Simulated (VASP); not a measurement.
Crystal: Cd.

```
CELL_PARAMETERS angstrom
2.98000 0.00000 0.00000
-1.49000 2.58076 0.00000
0.00000 0.00000 5.62028
ATOMIC_POSITIONS crystal
Cd 0.33333 0.66667 0.75000
Cd 0.66667 0.33333 0.25000
```

```yaml
Program: VASP 6.6.1
Task: relaxation of cell and atoms
Functional: PBEsol
Potentials_or_basis: VASP PAW PBE potentials, release 64 (Cd)
Cutoff: 500 eV
k_mesh: 14 × 14 × 6
Occupations: gaussian, width 0.05 eV
Spin: no spin polarisation
```

At the start: pressure -1.2 GPa; volume 21.61 Å³/atom.

Q: Where does the relaxation end?

A: Over 16 steps the energy falls by 3.2 meV/atom and the volume is 21.43 Å³/atom (-0.8 %); space group P6_3/mmc (No. 194, to 0.1 Å) before and after.

The path:
| step | energy change (eV) | largest force (eV/Å) | pressure (GPa) | volume (Å³) |
| --- | --- | --- | --- | --- |
| 1 | 0.0000 | 0.0000 | -1.18 | 43.22 |
| 2 | -0.0035 | 0.0000 | 0.30 | 42.24 |
| 3 | -0.0036 | 0.0000 | 0.07 | 42.37 |
| 4 | -0.0036 | 0.0000 | 0.11 | 42.36 |
| 5 | -0.0039 | 0.0000 | 0.14 | 42.38 |
| 6 | -0.0050 | 0.0000 | 0.23 | 42.46 |
| 7 | -0.0060 | 0.0000 | 0.40 | 42.61 |
| 8 | -0.0060 | 0.0000 | 0.36 | 42.57 |
| 9 | -0.0061 | 0.0000 | 0.37 | 42.59 |
| 10 | -0.0063 | 0.0000 | 0.19 | 42.76 |
| 11 | -0.0063 | 0.0000 | 0.10 | 42.83 |
| 12 | -0.0063 | 0.0000 | 0.10 | 42.82 |
| 13 | -0.0063 | 0.0000 | 0.16 | 42.79 |
| 14 | -0.0063 | 0.0000 | 0.11 | 42.82 |
| 15 | -0.0064 | 0.0000 | 0.06 | 42.84 |
| 16 | -0.0064 | 0.0000 | 0.00 | 42.86 |

Final structure:
```cif
data_structure
_symmetry_space_group_name_H-M 'P 1'
_symmetry_Int_Tables_number 1
_cell_length_a 2.9357
_cell_length_b 2.9357
_cell_length_c 5.7422
_cell_angle_alpha 90.000
_cell_angle_beta 90.000
_cell_angle_gamma 120.000
_cell_volume 42.86
loop_
_atom_site_label
_atom_site_type_symbol
_atom_site_fract_x
_atom_site_fract_y
_atom_site_fract_z
_atom_site_occupancy
Cd1 Cd 0.33333 0.66667 0.75000 1
Cd2 Cd 0.66667 0.33333 0.25000 1
```

Caveat: the PAW data sets were made with another functional, which shifts forces and pressure a little.

The PBEsol cell relaxation behind this (2 atoms in its input) needed 4.2 min of wall time on one MPI rank of Intel Xeon (Emerald Rapids). Launch command: `mpirun -np 1 vasp_std > vasp.out`. The host was shared, so the time is rough.
